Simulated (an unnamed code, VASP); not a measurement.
# Si4O7: VASP beside the unnamed code

```
Si O
1.0
     5.02807    0.00000    0.00000
     0.00000    5.02807    0.00000
     0.00000    0.00000    7.00887
Si O
4 7
Direct
  0.29807 0.29807 0.00000
  0.20193 0.79807 0.25000
  0.70193 0.70193 0.50000
  0.79807 0.20193 0.75000
  0.39805 0.73956 0.42838
  0.76044 0.89805 0.67838
  0.60195 0.26044 0.92838
  0.73956 0.39805 0.57162
  0.89805 0.76044 0.32162
  0.24478 0.22695 0.15169
  0.10195 0.23956 0.82162
```

Change from the starting cell: O vacancy; atom 10 moved 0.750 of the way to it and +0.000 Å across, host rigid.

Alike in both runs: task single point; functional PBEsol; k mesh 4 × 4 × 4; occupations gaussian, width 0.05 eV; no spin polarisation.

```csv
,VASP,unnamed code
version,VASP 6.6.1,unnamed code
potentials or method,"VASP PAW PBE potentials, release 64 (Si, O)","scalar-relativistic, plane waves, PAW"
plane-wave cutoff (eV),520,420
valence electrons in the cell,58,58
```

The unnamed code gave:

| Item | Value |
| --- | --- |
| gap on the k mesh at the Fermi level (eV) | 1.76 |
| least direct gap on the mesh (eV) | 1.80 |
| pressure (GPa) | 21.0 |
| traceless stress, the component that is largest in VASP (GPa) | 33.81 |
| rms of the force components (eV/Å) | 14.796 |

Task: What did VASP give for the same quantities?

Result: gap on the k mesh at the Fermi level (eV): 1.73; least direct gap on the mesh (eV): 1.77; pressure (GPa): 19.9; traceless stress, the component that is largest in VASP (GPa): 31.87; rms of the force components (eV/Å): 13.899.

VASP's potentials were made for PBE, not for PBEsol, and the unnamed code warns of the same on its side. Atom by atom the forces differ by 0.899 eV/Å (rms over components).

Cost of the runs:

|  | VASP | unnamed code |
| --- | --- | --- |
| wall time | not given | 12 s |
| run on | 1 core | 4 threads |
| processor | virtual AMD Turin | Arm Neoverse V1 |
| launch command | `mpirun -np 1 vasp_std > vasp.out` | `dft run input.yaml --threads 4 --pin off --max-ram 8192MiB --backend cpu --events-out ev --progress --plain --runs-dir out` |

Each run was timed once on a host shared with other jobs, which can slow it. A time includes anything else that the run computed. The unnamed code was a development build. These times show the scale of the cost.
